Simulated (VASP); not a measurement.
A run of VASP 6.6.1:

File INCAR:

```
  PREC = Accurate
  ENCUT = 500
  EDIFF = 1E-6
  ISMEAR = -1
  SIGMA = 0.1
  LREAL = F
  LASPH = T
  NELM = 120
  ALGO = Normal
  ISIF = 2
  LWAVE = F
  LCHARG = F
  GGA = PS
  NBANDS = 20
  GGA_COMPAT = F
```

The input KPOINTS:

```
Automatic mesh
0
Gamma
  10 10 10
```

The input POSCAR:

```
MoS2
1.0
    6.4149070000      0.0000000000      0.0000000000
    5.6365948772      3.0626508141      0.0000000000
    5.6365948772      1.4324290918      2.7070236249
Mo S
1 2
Direct
    0.0000000000      0.0000000000      0.0000000000
    0.2500000000      0.2500000000      0.2500000000
    0.4170000000      0.4170000000      0.4170000000
```

Potentials or basis: VASP PAW PBE potentials, release 64 (Mo_sv, S).

Launch:

```console
$ cat potpaw_PBE.64/Mo_sv/POTCAR potpaw_PBE.64/S/POTCAR > POTCAR
$ mpirun -np 1 vasp_std > vasp.out
```

Hardware: 1 thread of Intel(R) Xeon(R) Processor (Emerald Rapids), with other jobs on the host.

Question: Estimate the wall time of this run.

Answer: It took 4.2 min on 1 thread of Intel(R) Xeon(R) Processor (Emerald Rapids), on a shared host, peak memory 0.38 GiB. Counts: scf iterations 14, k points 116.
